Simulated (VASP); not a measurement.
# GeCl5 (P-6m2) in VASP: notebook

The runs below take GeCl5 through single point, with PBE.

Program: VASP 6.6.1. These are calculated values, not measurements. Logs are shortened: lines on timing, memory, paths and dates and some standing lists are left out, and cuts for length are marked.

**1. The cell of the first run**

It takes space group P-6m2 (No. 187, hexagonal). The conventional cell has a = 3.730 Å, b = 3.730 Å, c = 13.838 Å, α = 90.00°, β = 90.00°, γ = 120.00°. Ge (site symmetry -6m2) has 6 Cl at 2.72 Å and 6 Ge at 3.73 Å within 3.8 Å. Cl (site symmetry 3m) has 3 Ge at 2.72 Å and 7 Cl at 3.31 to 3.73 Å within 3.8 Å. Within 3.8 Å of Cl (site symmetry 3m) lie 10 Cl at 2.82 to 3.73 Å. Within 3.8 Å of Cl (site symmetry -6m2) lie 12 Cl at 2.82 to 3.73 Å.

The cell was generated, and may not be a known phase.

**2. Single point, PBE**

Input file INCAR:

```
SYSTEM = GeCl5
PREC = Accurate
ENCUT = 520
EDIFF = 1E-7
ISMEAR = 0
SIGMA = 0.1
LREAL = .FALSE.
LASPH = .TRUE.
NELM = 80
ALGO = Normal
ISIF = 2
LWAVE = .FALSE.
LCHARG = .FALSE.
GGA = PE
NBANDS = 34
```

Input file KPOINTS:

```
Automatic mesh
0
G
  6 6 1
  0 0 0
```

Input file POSCAR:

```
GeCl5
1.0
    3.7298734490      0.0000000029      0.0000000000
   -1.8649367270      3.2301651582      0.0000000000
    0.0000000000      0.0000000000     13.8382315598
Ge Cl
1 5
Direct
    0.0000000000      0.0000000000      0.0000000000
    0.6666666667      0.3333333333      0.1197252068
    0.0000000000      0.0000000000      0.3680279538
    0.6666666667      0.3333333333      0.5000000000
    0.0000000000      0.0000000000      0.6319720462
    0.6666666667      0.3333333333      0.8802747932
```

Potentials or basis: VASP PAW PBE potentials, release 64 (Ge_d, Cl).

On the command line:

```sh
cat potpaw_PBE.64/Ge_d/POTCAR potpaw_PBE.64/Cl/POTCAR > POTCAR
mpirun -np 1 vasp_std > vasp.out
```

OUTCAR:

```text
SYSTEM = GeCl5
   PREC = Accurate
   ENCUT = 520
   EDIFF = 1E-7
   ISMEAR = 0
   LREAL = .FALSE.
   LASPH = .TRUE.
   NELM = 80
   ISIF = 2
   GGA = PE

 ion  position               nearest neighbor table
   1  0.000  0.000  0.000-   2 2.72   6 2.72   2 2.72   6 2.72   2 2.72   6 2.72
   2  0.667  0.333  0.120-   1 2.72   1 2.72   1 2.72
   3  0.000  0.000  0.368-
   4  0.667  0.333  0.500-
   5  0.000  0.000  0.632-
   6  0.667  0.333  0.880-   1 2.72   1 2.72   1 2.72

  LATTYP: Found a hexagonal cell.
 ALAT       =     3.7298734490
 C/A-ratio  =     3.7101075275

  Lattice vectors:

 A1 = (   3.7298734490,   0.0000000029,   0.0000000000)
 A2 = (  -1.8649367270,   3.2301651582,   0.0000000000)
 A3 = (   0.0000000000,   0.0000000000,  13.8382315598)

Analysis of symmetry for initial positions (statically):
=====================================================================
 Subroutine PRICEL returns:
 Original cell was already a primitive cell.

 Routine SETGRP: Setting up the symmetry group for a
 hexagonal supercell.

 Subroutine GETGRP returns: Found 12 space group operations
 (whereof 12 operations were pure point group operations)
 out of a pool of 24 trial point group operations.

The static configuration has the point symmetry D_3h.

Analysis of symmetry for dynamics (positions and initial velocities):
=====================================================================
 Subroutine PRICEL returns:
 Original cell was already a primitive cell.

 Routine SETGRP: Setting up the symmetry group for a
 hexagonal supercell.

 Subroutine GETGRP returns: Found 12 space group operations
 (whereof 12 operations were pure point group operations)
 out of a pool of 24 trial point group operations.

The dynamic configuration has the point symmetry D_3h.

 Subroutine INISYM returns: Found 12 space group operations
 (whereof 12 operations are pure point group operations),
 and found     1 'primitive' translations

----------------------------------------------------------------------------------------

                                     Primitive cell

  volume of cell :     166.7245

  direct lattice vectors                    reciprocal lattice vectors
     3.729873449  0.000000003  0.000000000     0.268105611  0.154790847  0.000000000
    -1.864936727  3.230165158  0.000000000    -0.000000000  0.309581693  0.000000000
     0.000000000  0.000000000 13.838231560     0.000000000  0.000000000  0.072263569

  length of vectors
     3.729873449  3.729873449 13.838231560     0.309581693  0.309581693  0.072263569

  position of ions in fractional coordinates (direct lattice)
     0.000000000  0.000000000  0.000000000
     0.666666667  0.333333333  0.119725207
     0.000000000  0.000000000  0.368027954
     0.666666667  0.333333333  0.500000000
     0.000000000  0.000000000  0.631972046
     0.666666667  0.333333333  0.880274793

  ion indices of the primitive-cell ions
   primitive index   ion index
                 1           1
                 2           2
                 3           3
                 4           4
                 5           5
                 6           6

----------------------------------------------------------------------------------------

 KPOINTS: Automatic mesh

Automatic generation of k-mesh.
 Grid dimensions read from file:
 generate k-points for:    6    6    1

 Generating k-lattice:

  Cartesian coordinates                     Fractional coordinates (reciprocal lattice)
     0.044684268  0.025798474  0.000000000     0.166666667  0.000000000  0.000000000
    -0.000000000  0.051596949  0.000000000    -0.000000000  0.166666667  0.000000000
     0.000000000  0.000000000  0.072263569     0.000000000  0.000000000  1.000000000

  Length of vectors
     0.051596949  0.051596949  0.072263569

  Shift w.r.t. Gamma in fractional coordinates (k-lattice)
     0.000000000  0.000000000  0.000000000

 Subroutine IBZKPT returns following result:
 ===========================================

 Found      7 irreducible k-points:

 Following reciprocal coordinates:
            Coordinates               Weight
  0.000000  0.000000  0.000000      1.000000
  0.166667  0.000000  0.000000      6.000000
  0.333333  0.000000  0.000000      6.000000
  0.500000  0.000000  0.000000      3.000000
  0.166667  0.166667  0.000000      6.000000
  0.333333  0.166667  0.000000     12.000000
  0.333333  0.333333  0.000000      2.000000
   k-points           NKPTS =      7   k-points in BZ     NKDIM =      7   number of bands    NBANDS=     34
   number of dos      NEDOS =    301   number of ions     NIONS =      6
   total plane-waves  NPLWV =  84672
   dimension x,y,z NGX =    28 NGY =   28 NGZ =  108
   dimension x,y,z NGXF=    56 NGYF=   56 NGZF=  216
   ions per type =               1   5
   NGX,Y,Z   is equivalent  to a cutoff of  12.48, 12.48, 12.97 a.u.
   NGXF,Y,Z  is equivalent  to a cutoff of  24.96, 24.96, 25.95 a.u.
 SYSTEM =  GeCl5
   PREC   = accura    normal or accurate (medium, high low for compatibility)
   ISTART =      0    job   : 0-new  1-cont  2-samecut
   ICHARG =      2    charge: 1-file 2-atom 10-const
   ISPIN  =      1    spin polarized calculation?
   LNONCOLLINEAR =      F non collinear calculations
   LSORBIT =      F    spin-orbit coupling
   LASPH  =      T    aspherical Exc in radial PAW
   ENCUT  =  520.0 eV  38.22 Ry    6.18 a.u.   6.94  6.94 25.73*2*pi/ulx,y,z
   NELM   =     80;   NELMIN=  2; NELMDL= -5     # of ELM steps
   EDIFF  = 0.1E-06   stopping-criterion for ELM
   LREAL  =      F    real-space projection
   EDIFFG = 0.1E-05   stopping-criterion for IOM
   NSW    =      0    number of steps for IOM
   IBRION =     -1    ionic relax: 0-MD 1-quasi-New 2-CG
   NFREE  =      0    steps in history (QN), initial steepest desc. (CG)
   ISIF   =      2    stress and relaxation
   ISYM   =      2    0-nonsym 1-usesym 2-fastsym
   POTIM  = 0.5000    time-step for ionic-motion
   TEBEG  =    0.0;   TEEND  =   0.0 temperature during run
   PSTRESS=    0.0 pullay stress
   NELECT =      49.0000    total number of electrons
   NUPDOWN=      -1.0000    fix difference up-down
   EMIN   =  10.00;   EMAX   =-10.00  energy-range for DOS
   EFERMI =   0.00;   METHOD = LEGACY
   ISMEAR =     0;   SIGMA  =   0.10  broadening in eV -4-tet -1-fermi 0-gaus
   EFERMI_NEDOS =   21; number of points for ismear=-14 and -15
   IALGO  =     38    algorithm
   IMIX   =      4    mixing-type and parameters
     AMIX     =   0.40;   BMIX     =  1.00
     AMIX_MAG =   1.60;   BMIX_MAG =  1.00
  volume/ion in A,a.u.               =      27.79       187.52
  Fermi-wavevector in a.u.,A,eV,Ry     =   1.088446  2.056865 16.119034  1.184716
  Thomas-Fermi vector in A             =   2.224628
   LORBIT       =      0    0 simple, 1 ext, 2 COOP (PROOUT), +10 PAW based schemes
   GGA     = PE    functional components
   LHFCALC =     F    Hartree Fock is set to
   AEXX    =    0.0000 exact exchange contribution
   IVDW    =     0    specifies the selected vdW correction
   LEPSILON=     F    determine dielectric tensor
   LRPA    =     F    only Hartree local field effects (RPA)
 non-spin polarized calculation
 Gauss-broadening in eV      SIGMA  =   0.10
  energy-cutoff  :      520.00
  volume of cell :      166.72
 maximum number of plane-waves:      4509
 NGX is ok and might be reduce to    28

 number of electron      49.0000015 magnetization

 Free energy of the ion-electron system (eV)
  ---------------------------------------------------
  ext. energy  EPLUGINS =         0.00000000
  ---------------------------------------------------
  free energy    TOTEN  =       -12.98486035 eV

  energy without entropy =      -12.93588836  energy(sigma->0) =      -12.96037436

 E-fermi :   0.2439     XC(G=0):  -8.1260

 val. band max:        0.2251800201   @ k =   0.5000   0.0000   0.0000
 cond. band min:       0.2476829579   @ k =   0.1667   0.1667   0.0000
 fundamental gap:      0.0225029378
 Fermi energy:         0.2438951170

 k-point     1 :       0.0000    0.0000    0.0000
  band No.  band energies     occupation
      1     -23.9561      2.00000
      2     -23.9561      2.00000
      3     -23.9308      2.00000
      4     -23.9297      2.00000
      5     -23.9297      2.00000
      6     -15.1565      2.00000
[... 26 lines left out ...]
     33       9.1282      0.00000
     34      10.0581      0.00000

 k-point     2 :       0.1667    0.0000    0.0000
  band No.  band energies     occupation
      1     -23.9566      2.00000
      2     -23.9535      2.00000
      3     -23.9317      2.00000
      4     -23.9301      2.00000
      5     -23.9293      2.00000
      6     -14.9986      2.00000
[... 26 lines left out ...]
     33       9.4991      0.00000
     34       9.8077      0.00000

 k-point     3 :       0.3333    0.0000    0.0000
  band No.  band energies     occupation
      1     -23.9579      2.00000
      2     -23.9482      2.00000
      3     -23.9357      2.00000
      4     -23.9308      2.00000
      5     -23.9262      2.00000
      6     -14.6039      2.00000
[... 26 lines left out ...]
     33       9.6182      0.00000
     34       9.8858      0.00000

 k-point     4 :       0.5000    0.0000    0.0000
  band No.  band energies     occupation
      1     -23.9587      2.00000
      2     -23.9456      2.00000
      3     -23.9376      2.00000
      4     -23.9312      2.00000
      5     -23.9246      2.00000
      6     -14.3207      2.00000
[... 26 lines left out ...]
     33       9.7105      0.00000
     34       9.7115      0.00000

 k-point     5 :       0.1667    0.1667    0.0000
  band No.  band energies     occupation
      1     -23.9566      2.00000
      2     -23.9505      2.00000
      3     -23.9344      2.00000
      4     -23.9310      2.00000
      5     -23.9271      2.00000
      6     -14.7179      2.00000
[... 26 lines left out ...]
     33       9.6407      0.00000
     34       9.8594      0.00000

 k-point     6 :       0.3333    0.1667    0.0000
  band No.  band energies     occupation
      1     -23.9563      2.00000
      2     -23.9477      2.00000
      3     -23.9368      2.00000
      4     -23.9320      2.00000
      5     -23.9249      2.00000
      6     -14.3287      2.00000
[... 26 lines left out ...]
     33       9.8164      0.00000
     34      10.0791      0.00000

 k-point     7 :       0.3333    0.3333    0.0000
  band No.  band energies     occupation
      1     -23.9530      2.00000
      2     -23.9497      2.00000
      3     -23.9367      2.00000
      4     -23.9333      2.00000
      5     -23.9245      2.00000
      6     -14.1417      2.00000
[... 26 lines left out ...]
     33      10.2720      0.00000
     34      10.4422      0.00000

------------------------ aborting loop because EDIFF is reached ----------------------------------------

  FORCE on cell =-STRESS in cart. coord.  units (eV):
  Direction    XX          YY          ZZ          XY          YZ          ZX
  --------------------------------------------------------------------------------------
  -------------------------------------------------------------------------------------
  Total       -0.0653752     -0.0653752      0.0711549     -0.0000000      0.0000000     -0.0000000
  in kB       -0.6282381     -0.6282381      0.6837789     -0.0000000      0.0000000     -0.0000000
  external PRESSURE =      -0.1908991 kB  Pullay stress =       0.0000000 kB

 VOLUME and BASIS-vectors are now :
 -----------------------------------------------------------------------------
  energy-cutoff  :      520.00
  volume of cell :      166.72
      direct lattice vectors                 reciprocal lattice vectors
     3.729873449  0.000000003  0.000000000     0.268105611  0.154790847  0.000000000
    -1.864936727  3.230165158  0.000000000    -0.000000000  0.309581693  0.000000000
     0.000000000  0.000000000 13.838231560     0.000000000  0.000000000  0.072263569

 POSITION                                       TOTAL-FORCE (eV/Angst)
 -----------------------------------------------------------------------------------
      0.00000      0.00000      0.00000         0.000000     -0.000000      0.000000
      1.86494      1.07672      1.65679        -0.000000      0.000000     -0.015473
      0.00000      0.00000      5.09286         0.000000     -0.000000     -0.014817
      1.86494      1.07672      6.91912        -0.000000     -0.000000      0.000000
      0.00000      0.00000      8.74538         0.000000     -0.000000      0.014817
      1.86494      1.07672     12.18145        -0.000000      0.000000      0.015473
 -----------------------------------------------------------------------------------
    total drift:                               -0.000000      0.000000      0.000000

  FREE ENERGIE OF THE ION-ELECTRON SYSTEM (eV)
  ---------------------------------------------------
  free  energy   TOTEN  =       -12.9848603498 eV

  energy  without entropy=      -12.9358883617  energy(sigma->0) =      -12.96037436
```

It took 38 s on 1 thread of Intel Xeon 6975P-C (Granite Rapids), shared host; peak memory 0.27 GiB.

What came out:

| Quantity | Value |
| --- | --- |
| Free energy | -12.9849 eV |
| Pressure | 0.0 GPa |
| Largest force | 0.015 eV/Å |
| Band gap on the k mesh | zero (an odd number of electrons rules out a gap without spin polarisation) |

Forces in eV/Å, atoms in the order of the input:
```
Ge   0.000  0.000  0.000
Cl   0.000  0.000 -0.015
Cl   0.000  0.000 -0.015
Cl   0.000  0.000  0.000
Cl   0.000  0.000  0.015
Cl   0.000  0.000  0.015
```

Caveat: the k points lie up to 0.45 Å⁻¹ apart, too coarse for converged energies and pressures of a metal; this functional lacks dispersion, which binds layers or chains, so the pressure and a relaxed spacing across them are unreliable; an odd number of electrons without spin polarisation forces a metal; a magnetic or distorted state may lie lower.

(Part 1 of 2 ends here.)

The gap in the log of VASP goes by the Fermi energy; the results here count the filled bands.